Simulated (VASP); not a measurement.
# Sb (Im-3m) in VASP: further runs

Sb is run at these levels: r2SCAN; tasks: single point, relaxation of cell and atoms.

Everything below comes from runs of VASP 6.6.1. Logs are shortened: lines on timing, memory, paths and dates and some standing lists are left out, and cuts for length are marked.

### Step 1. The cell of the first run

Symmetry: Im-3m, No. 229, cubic system. The conventional cell has a = 2.950 Å, b = 2.950 Å, c = 2.950 Å, α = 90.00°, β = 90.00°, γ = 90.00°. Within 3.4 Å of Sb (site symmetry m-3m) lie 14 Sb at 2.55 to 2.95 Å.

This isn't the form of Sb at room conditions, which is rhombohedral.

### Step 2. Single point, r2SCAN

POSCAR reads:

```
Sb
1.0
   -1.4749949733      1.4749949733      1.4749949733
    1.4749949733     -1.4749949733      1.4749949733
    1.4749949733      1.4749949733     -1.4749949733
Sb
1
Direct
    0.0000000000      0.0000000000      0.0000000000
```

INCAR.step1 reads:

```
SYSTEM = Sb
  PREC = Accurate
  ENCUT = 550
  ISMEAR = 0
  SIGMA = 0.1
  LREAL = .FALSE.
  LASPH = .TRUE.
  NELM = 120
  NBANDS = 8
  GGA = PE
  ALGO = Normal
  EDIFF = 1E-5
  LWAVE = .TRUE.
  LCHARG = .FALSE.
  GGA_COMPAT = .FALSE.
```

INCAR.step2 reads:

```
SYSTEM = Sb
  PREC = Accurate
  ENCUT = 550
  EDIFF = 1E-6
  ISMEAR = 0
  SIGMA = 0.1
  LREAL = .FALSE.
  LASPH = .TRUE.
  NELM = 120
  ALGO = Normal
  ISIF = 2
  LWAVE = .FALSE.
  LCHARG = .TRUE.
  METAGGA = R2SCAN
  LMIXTAU = .TRUE.
  LELF = .TRUE.
  LVHAR = .TRUE.
  NBANDS = 8
  ISTART = 1
  GGA_COMPAT = .FALSE.
```

KPOINTS reads:

```
regular mesh
0
G
  8 8 8
  0 0 0
```

Potentials or basis: VASP PAW PBE potentials, release 64 (Sb).

Started as:

```console
$ cat potpaw_PBE.64/Sb/POTCAR > POTCAR
$ cp INCAR.step1 INCAR
$ mpirun -np 1 vasp_std > vasp.out
$ cp INCAR.step2 INCAR
$ mpirun -np 1 vasp_std > vasp.out
```

OUTCAR:

```text
SYSTEM = Sb
   PREC = Accurate
   ENCUT = 550
   EDIFF = 1E-6
   ISMEAR = 0
   LREAL = .FALSE.
   LASPH = .TRUE.
   NELM = 120
   ISIF = 2
   METAGGA = R2SCAN
   ISTART = 1

 ion  position               nearest neighbor table
   1  0.000  0.000  0.000-

  LATTYP: Found a body centered cubic cell.
 ALAT       =     2.9499899466

  Lattice vectors:

 A1 = (  -1.4749949733,   1.4749949733,   1.4749949733)
 A2 = (   1.4749949733,  -1.4749949733,   1.4749949733)
 A3 = (   1.4749949733,   1.4749949733,  -1.4749949733)

Analysis of symmetry for initial positions (statically):
=====================================================================
 Subroutine PRICEL returns:
 Original cell was already a primitive cell.

 Routine SETGRP: Setting up the symmetry group for a
 body centered cubic supercell.

 Subroutine GETGRP returns: Found 48 space group operations
 (whereof 48 operations were pure point group operations)
 out of a pool of 48 trial point group operations.

The static configuration has the point symmetry O_h .

Analysis of symmetry for dynamics (positions and initial velocities):
=====================================================================
 Subroutine PRICEL returns:
 Original cell was already a primitive cell.

 Routine SETGRP: Setting up the symmetry group for a
 body centered cubic supercell.

 Subroutine GETGRP returns: Found 48 space group operations
 (whereof 48 operations were pure point group operations)
 out of a pool of 48 trial point group operations.

The dynamic configuration has the point symmetry O_h .

 Subroutine INISYM returns: Found 48 space group operations
 (whereof 48 operations are pure point group operations),
 and found     1 'primitive' translations

----------------------------------------------------------------------------------------

                                     Primitive cell

  volume of cell :      12.8361

  direct lattice vectors                    reciprocal lattice vectors
    -1.474994973  1.474994973  1.474994973     0.000000000  0.338984206  0.338984206
     1.474994973 -1.474994973  1.474994973     0.338984206  0.000000000  0.338984206
     1.474994973  1.474994973 -1.474994973     0.338984206  0.338984206  0.000000000

  length of vectors
     2.554766235  2.554766235  2.554766235     0.479396062  0.479396062  0.479396062

  position of ions in fractional coordinates (direct lattice)
     0.000000000  0.000000000  0.000000000

  ion indices of the primitive-cell ions
   primitive index   ion index
                 1           1

----------------------------------------------------------------------------------------

 KPOINTS: regular mesh

Automatic generation of k-mesh.
 Grid dimensions read from file:
 generate k-points for:    8    8    8

 Generating k-lattice:

  Cartesian coordinates                     Fractional coordinates (reciprocal lattice)
     0.000000000  0.042373026  0.042373026     0.125000000  0.000000000  0.000000000
     0.042373026  0.000000000  0.042373026     0.000000000  0.125000000  0.000000000
     0.042373026  0.042373026  0.000000000     0.000000000  0.000000000  0.125000000

  Length of vectors
     0.059924508  0.059924508  0.059924508

  Shift w.r.t. Gamma in fractional coordinates (k-lattice)
     0.000000000  0.000000000  0.000000000

 Subroutine IBZKPT returns following result:
 ===========================================

 Found     29 irreducible k-points:

 Following reciprocal coordinates:
            Coordinates               Weight
  0.000000  0.000000  0.000000      1.000000
  0.125000  0.000000  0.000000     12.000000
  0.250000  0.000000  0.000000     12.000000
  0.375000  0.000000  0.000000     12.000000
  0.500000  0.000000  0.000000      6.000000
  0.125000  0.125000  0.000000     24.000000
[... 16 lines left out ...]
 -0.250000  0.250000  0.250000      6.000000
 -0.375000  0.375000  0.250000     24.000000
 [... further k-points ...]
   k-points           NKPTS =     29   k-points in BZ     NKDIM =     29   number of bands    NBANDS=      8
   number of dos      NEDOS =    301   number of ions     NIONS =      1
   total plane-waves  NPLWV =   8000
   dimension x,y,z NGX =    20 NGY =   20 NGZ =   20
   dimension x,y,z NGXF=    40 NGYF=   40 NGZF=   40
   ions per type =               1
   NGX,Y,Z   is equivalent  to a cutoff of  13.01, 13.01, 13.01 a.u.
   NGXF,Y,Z  is equivalent  to a cutoff of  26.03, 26.03, 26.03 a.u.
 SYSTEM =  Sb
   PREC   = accura    normal or accurate (medium, high low for compatibility)
   ISTART =      1    job   : 0-new  1-cont  2-samecut
   ICHARG =      0    charge: 1-file 2-atom 10-const
   ISPIN  =      1    spin polarized calculation?
   LNONCOLLINEAR =      F non collinear calculations
   LSORBIT =      F    spin-orbit coupling
   LASPH  =      T    aspherical Exc in radial PAW
   ENCUT  =  550.0 eV  40.42 Ry    6.36 a.u.   4.89  4.89  4.89*2*pi/ulx,y,z
   NELM   =    120;   NELMIN=  2; NELMDL=  0     # of ELM steps
   EDIFF  = 0.1E-05   stopping-criterion for ELM
   LREAL  =      F    real-space projection
   EDIFFG = 0.1E-04   stopping-criterion for IOM
   NSW    =      0    number of steps for IOM
   IBRION =     -1    ionic relax: 0-MD 1-quasi-New 2-CG
   NFREE  =      0    steps in history (QN), initial steepest desc. (CG)
   ISIF   =      2    stress and relaxation
   ISYM   =      2    0-nonsym 1-usesym 2-fastsym
   POTIM  = 0.5000    time-step for ionic-motion
   TEBEG  =    0.0;   TEEND  =   0.0 temperature during run
   PSTRESS=    0.0 pullay stress
   NELECT =       5.0000    total number of electrons
   NUPDOWN=      -1.0000    fix difference up-down
   EMIN   =  10.00;   EMAX   =-10.00  energy-range for DOS
   EFERMI =   0.00;   METHOD = LEGACY
   ISMEAR =     0;   SIGMA  =   0.10  broadening in eV -4-tet -1-fermi 0-gaus
   EFERMI_NEDOS =   21; number of points for ismear=-14 and -15
   IALGO  =     38    algorithm
   IMIX   =      4    mixing-type and parameters
     AMIX     =   0.40;   BMIX     =  1.00
     AMIX_MAG =   1.60;   BMIX_MAG =  1.00
  volume/ion in A,a.u.               =      12.84        86.62
  Fermi-wavevector in a.u.,A,eV,Ry     =   1.195605  2.259365 19.449130  1.429471
  Thomas-Fermi vector in A             =   2.331566
   LORBIT       =      0    0 simple, 1 ext, 2 COOP (PROOUT), +10 PAW based schemes
   METAGGA = R2SCAN    functional components
   LHFCALC =     F    Hartree Fock is set to
   AEXX    =    0.0000 exact exchange contribution
   IVDW    =     0    specifies the selected vdW correction
   LEPSILON=     F    determine dielectric tensor
   LRPA    =     F    only Hartree local field effects (RPA)
 non-spin polarized calculation
 Gauss-broadening in eV      SIGMA  =   0.10
  energy-cutoff  :      550.00
  volume of cell :       12.84
 maximum number of plane-waves:       385
   NGX =  9   NGY =  9   NGZ =  9

 number of electron       5.0000000 magnetization

 Free energy of the ion-electron system (eV)
  ---------------------------------------------------
  ext. energy  EPLUGINS =         0.00000000
  ---------------------------------------------------
  free energy    TOTEN  =       -19.59928150 eV

  energy without entropy =      -19.59475294  energy(sigma->0) =      -19.59701722

 E-fermi :  22.8539     XC(G=0): -14.6984

 val. band max:       22.8010645046   @ k =   0.2500   0.0000   0.0000
 cond. band min:      22.9188861845   @ k =   0.3750   0.1250  -0.0000
 fundamental gap:      0.1178216799
 Fermi energy:        22.8538751922

 k-point     1 :       0.0000    0.0000    0.0000
  band No.  band energies     occupation
      1      -0.2384      2.00000
      2      33.9060      0.00000
      3      33.9060      0.00000
      4      33.9060      0.00000
      5      36.5168      0.00000
      6      36.5168      0.00000
      7      36.5168      0.00000
      8      37.5382      0.00000

 k-point     2 :       0.1250    0.0000    0.0000
  band No.  band energies     occupation
      1       0.3989      2.00000
      2      29.6697      0.00000
      3      32.6782      0.00000
      4      32.8451      0.00000
      5      33.4129      0.00000
      6      34.7824      0.00000
      7      36.3835      0.00000
      8      38.2298      0.00000

 k-point     3 :       0.2500    0.0000    0.0000
  band No.  band energies     occupation
      1       2.3303      2.00000
      2      22.8011      1.54485
      3      29.9376      0.00000
      4      29.9621      0.00000
      5      31.7178      0.00000
      6      33.7050      0.00000
      7      38.1221      0.00000
      8      39.0687      0.00000

 k-point     4 :       0.3750    0.0000    0.0000
  band No.  band energies     occupation
      1       5.5859      2.00000
      2      16.0899      2.00000
      3      27.3528      0.00000
      4      27.9913      0.00000
      5      31.0758      0.00000
      6      33.2652      0.00000
      7      40.1959      0.00000
      8      40.6498      0.00000

 k-point     5 :       0.5000    0.0000    0.0000
  band No.  band energies     occupation
      1       9.6253      2.00000
      2      10.8294      2.00000
      3      26.3993      0.00000
      4      27.2980      0.00000
      5      30.8713      0.00000
      6      33.1707      0.00000
      7      41.4587      0.00000
      8      41.9401      0.00000
[... 177 lines left out ...]
 k-point    22 :       0.2500    0.2500    0.2500
  band No.  band energies     occupation
      1      14.8842      2.00000
      2      15.5166      2.00000
      3      15.5166      2.00000
      4      15.5166      2.00000
      5      42.8925      0.00000
      6      42.8925      0.00000
      7      43.3332      0.00000
      8      43.3332      0.00000

 k-point    23 :      -0.2500    0.2500    0.2500
  band No.  band energies     occupation
      1       4.9107      2.00000
      2      23.8272      0.00000
      3      23.8272      0.00000
      4      26.2733      0.00000
      5      26.3078      0.00000
      6      37.9256      0.00000
      7      40.1991      0.00000
      8      40.1991      0.00000

 k-point    24 :      -0.3750    0.3750    0.2500
  band No.  band energies     occupation
      1       8.1502      2.00000
      2      18.2651      2.00000
      3      21.5889      2.00000
      4      25.0664      0.00000
      5      28.1248      0.00000
      6      36.1770      0.00000
      7      37.5019      0.00000
      8      40.5078      0.00000

 [... further k-points ...]

------------------------ aborting loop because EDIFF is reached ----------------------------------------

  FORCE on cell =-STRESS in cart. coord.  units (eV):
  Direction    XX          YY          ZZ          XY          YZ          ZX
  --------------------------------------------------------------------------------------
  -------------------------------------------------------------------------------------
  Total       20.9775597     20.9775597     20.9775597      0.0000000      0.0000000      0.0000000
  in kB     2618.3875985   2618.3875985   2618.3875985      0.0000000      0.0000000      0.0000000
  external PRESSURE =    2618.3875985 kB  Pullay stress =       0.0000000 kB

 VOLUME and BASIS-vectors are now :
 -----------------------------------------------------------------------------
  energy-cutoff  :      550.00
  volume of cell :       12.84
      direct lattice vectors                 reciprocal lattice vectors
    -1.474994973  1.474994973  1.474994973     0.000000000  0.338984206  0.338984206
     1.474994973 -1.474994973  1.474994973     0.338984206  0.000000000  0.338984206
     1.474994973  1.474994973 -1.474994973     0.338984206  0.338984206  0.000000000

 POSITION                                       TOTAL-FORCE (eV/Angst)
 -----------------------------------------------------------------------------------
      0.00000      0.00000      0.00000        -0.000000     -0.000000      0.000000
 -----------------------------------------------------------------------------------
    total drift:                                0.000000      0.000000      0.000000

  FREE ENERGIE OF THE ION-ELECTRON SYSTEM (eV)
  ---------------------------------------------------
  free  energy   TOTEN  =       -19.5992814980 eV

  energy  without entropy=      -19.5947529353  energy(sigma->0) =      -19.59701722
```

Run time: 16 s. Hardware: 1 thread of Intel Xeon 8259CL, shared host; peak memory 0.13 GiB.

Results:

- Free energy: -19.5993 eV
- Pressure: 261.8 GPa
- Band gap on the k mesh: zero (an odd number of electrons rules out a gap without spin polarisation)

Caveat: the k points lie up to 0.38 Å⁻¹ apart, too coarse for converged energies and pressures of a metal; the PAW data sets were made with another functional, which shifts forces and pressure a little; spin-orbit coupling is left out, which moves the levels of the heavy elements.

### Step 3. Single point, r2SCAN

This run uses another cell than the first one, of 27.21 Å³/atom.

POSCAR reads:

```
Sb
1.0
   -1.8947404259      1.8947404259      1.8947404259
    1.8947404259     -1.8947404259      1.8947404259
    1.8947404259      1.8947404259     -1.8947404259
Sb
1
Direct
    0.0000000000      0.0000000000      0.0000000000
```

INCAR.step1 reads:

```
SYSTEM = Sb
  ALGO = Normal
  EDIFF = 1E-5
  ENCUT = 550
  GGA = PE
  GGA_COMPAT = .FALSE.
  ISMEAR = 0
  LASPH = .TRUE.
  LCHARG = .FALSE.
  LREAL = .FALSE.
  LWAVE = .TRUE.
  NBANDS = 8
  NELM = 120
  PREC = Accurate
  SIGMA = 0.1
```

INCAR.step2 reads:

```
SYSTEM = Sb
  ALGO = Normal
  EDIFF = 1E-6
  ENCUT = 550
  GGA_COMPAT = .FALSE.
  ISIF = 2
  ISMEAR = 0
  ISTART = 1
  LASPH = .TRUE.
  LCHARG = .TRUE.
  LELF = .TRUE.
  LMIXTAU = .TRUE.
  LREAL = .FALSE.
  LVHAR = .TRUE.
  LWAVE = .FALSE.
  METAGGA = R2SCAN
  NBANDS = 8
  NELM = 120
  PREC = Accurate
  SIGMA = 0.1
```

KPOINTS reads:

```
k-points
0
G
  10 10 10
  0 0 0
```

Potentials or basis: VASP PAW PBE potentials, release 64 (Sb).

Started as:

```console
$ cat potpaw_PBE.64/Sb/POTCAR > POTCAR
$ cp INCAR.step1 INCAR
$ mpirun -np 1 vasp_std > vasp.out
$ cp INCAR.step2 INCAR
$ mpirun -np 1 vasp_std > vasp.out
```

Run time: 65 s. Hardware: 1 thread of Intel Xeon 8259CL, shared host; peak memory 0.16 GiB.

Results (log left out):

| Item | Value |
| --- | --- |
| Free energy | -25.3360 eV |
| Pressure | -0.1 GPa |
| Band gap on the k mesh | zero (an odd number of electrons rules out a gap without spin polarisation) |

Levels at points of the mesh, in eV from the Fermi level:
| k point | band 1 | band 2 | band 3 | band 4 | band 5 | band 6 | band 7 |
| --- | --- | --- | --- | --- | --- | --- | --- |
| (0.00, 0.00, 0.00) | -13.35 | 5.71 | 5.71 | 5.71 | 10.94 | 10.94 | 10.94 |
| (0.50, 0.00, 0.00) | -9.11 | -5.79 | 1.69 | 4.02 | 7.00 | 7.27 | 14.71 |
| (0.50, 0.50, 0.50) | -5.64 | -2.16 | -2.16 | -2.16 | 3.42 | 3.42 | 18.33 |

Caveat: the PAW data sets were made with another functional, which shifts forces and pressure a little; spin-orbit coupling is left out, which moves the levels of the heavy elements.

### Step 4. Relaxation of cell and atoms, r2SCAN

POSCAR reads:

```
Sb
1.0
   -1.4749949733      1.4749949733      1.4749949733
    1.4749949733     -1.4749949733      1.4749949733
    1.4749949733      1.4749949733     -1.4749949733
Sb
1
Direct
    0.0000000000      0.0000000000      0.0000000000
```

INCAR.step1 reads:

```
SYSTEM = Sb
PREC = Accurate ; ENCUT = 550
ISMEAR = 0 ; SIGMA = 0.1
LREAL = .FALSE. ; LASPH = .TRUE.
NELM = 120 ; GGA = PE
ALGO = Normal ; EDIFF = 1E-5
LWAVE = .TRUE. ; LCHARG = .FALSE.
GGA_COMPAT = .FALSE. ; IBRION = 2
ISIF = 3 ; EDIFFG = -0.005
NELMIN = 4 ; NSW = 100
```

INCAR.step2 reads:

```
SYSTEM = Sb
PREC = Accurate ; ENCUT = 550
EDIFF = 1E-7 ; ISMEAR = 0
SIGMA = 0.1 ; LREAL = .FALSE.
LASPH = .TRUE. ; NELM = 120
ALGO = Normal ; ISIF = 3
LWAVE = .FALSE. ; LCHARG = .FALSE.
METAGGA = R2SCAN ; LMIXTAU = .TRUE.
IBRION = 2 ; NSW = 80
EDIFFG = -0.05 ; ISTART = 1
GGA_COMPAT = .FALSE. ; NELMIN = 4
```

KPOINTS reads:

```
regular mesh
0
G
  10 10 10
  0 0 0
```

Started as:

```console
$ cat potpaw_PBE.64/Sb/POTCAR > POTCAR
$ cp INCAR.step1 INCAR
$ mpirun -np 1 vasp_std > vasp.out
$ cp INCAR.step2 INCAR
$ mpirun -np 1 vasp_std > vasp.out
```

Wall time 4.8 min (1 thread of Intel Xeon 8259CL, shared host); peak memory 0.13 GiB.

It converged, with:

```
Free energy                           : -25.3336 eV
Relaxed volume                        : 27.20 Å³/atom
Relaxed cell                          : a = 3.282 Å, b = 3.282 Å, c = 3.282 Å, α = 109.47°, β = 109.47°, γ = 109.47°
Space group after relaxing (to 0.1 Å) : Im-3m (No. 229)
Energy gained by relaxing             : 5722.9 meV/atom
Ionic steps                           : 9
Pressure after relaxing               : -0.1 GPa
Band gap on the k mesh                : zero (an odd number of electrons rules out a gap without spin polarisation)
```

The path:
| step | energy change (eV) | largest force (eV/Å) | pressure (GPa) | volume (Å³) |
| --- | --- | --- | --- | --- |
| 1 | 0.0000 | 0.0000 | 263.50 | 12.84 |
| 2 | -2.5829 | 0.0000 | -2.86 | 105.55 |
| 3 | -2.8403 | 0.0000 | -3.76 | 93.00 |
| 4 | -3.1641 | 0.0000 | -4.91 | 80.94 |
| 5 | -5.3289 | 0.0000 | -9.69 | 37.04 |
| 6 | -5.5427 | 0.0000 | 15.75 | 22.85 |
| 7 | -5.6924 | 0.0000 | -4.07 | 29.38 |
| 8 | -5.7220 | 0.0000 | 0.84 | 26.81 |
| 9 | -5.7229 | 0.0000 | -0.12 | 27.20 |

Final structure:
```yaml
crystal:
  lattice:
    - [-1.89463, 1.89463, 1.89463]
    - [1.89463, -1.89463, 1.89463]
    - [1.89463, 1.89463, -1.89463]
  atoms:
    - { symbol: Sb, position: [0.00000, 0.00000, 0.00000] }
```

Levels at points of the mesh, in eV from the Fermi level:
```csv
k point,band 1,band 2,band 3,band 4,band 5,band 6
"(0.00, 0.00, 0.00)",-13.35,5.71,5.71,5.71,10.94,10.94
"(0.50, 0.00, 0.00)",-9.11,-5.79,1.69,4.02,7.00,7.27
"(0.50, 0.50, 0.50)",-5.64,-2.16,-2.16,-2.16,3.42,3.42
```

Caveat: the volume moved by over 15 % at a fixed basis, so the end points are rough; the PAW data sets were made with another functional, which shifts forces and pressure a little; spin-orbit coupling is left out, which moves the levels of the heavy elements.

### Step 5. The runs side by side

| task | cell | k mesh | gap on the mesh (eV) | pressure (GPa) |
| --- | --- | --- | --- | --- |
| single point | a = 2.555 Å, angles 109.5°, 1 atom | 8 × 8 × 8 | none | 261.8 |
| single point | a = 3.282 Å, angles 109.5°, 1 atom | 10 × 10 × 10 | none | -0.1 |
| relaxation of cell and atoms | relaxed from a = 2.555 Å, angles 109.5°, 1 atom | 10 × 10 × 10 | none | -0.1 |

Alike in all rows: level r2SCAN; potentials or basis VASP PAW PBE potentials, release 64 (Sb); no spin polarisation; cutoff (eV) 550; smearing gaussian 0.1 eV.

Caveats: some runs use coarse meshes; the PAW data sets were made with another functional, which shifts forces and pressure a little; spin-orbit coupling is left out, which moves the levels of the heavy elements; the volume moved by over 15 % at a fixed basis, so the end points are rough (at least some runs).

Absolute energies hang on the potentials; compare differences alone.
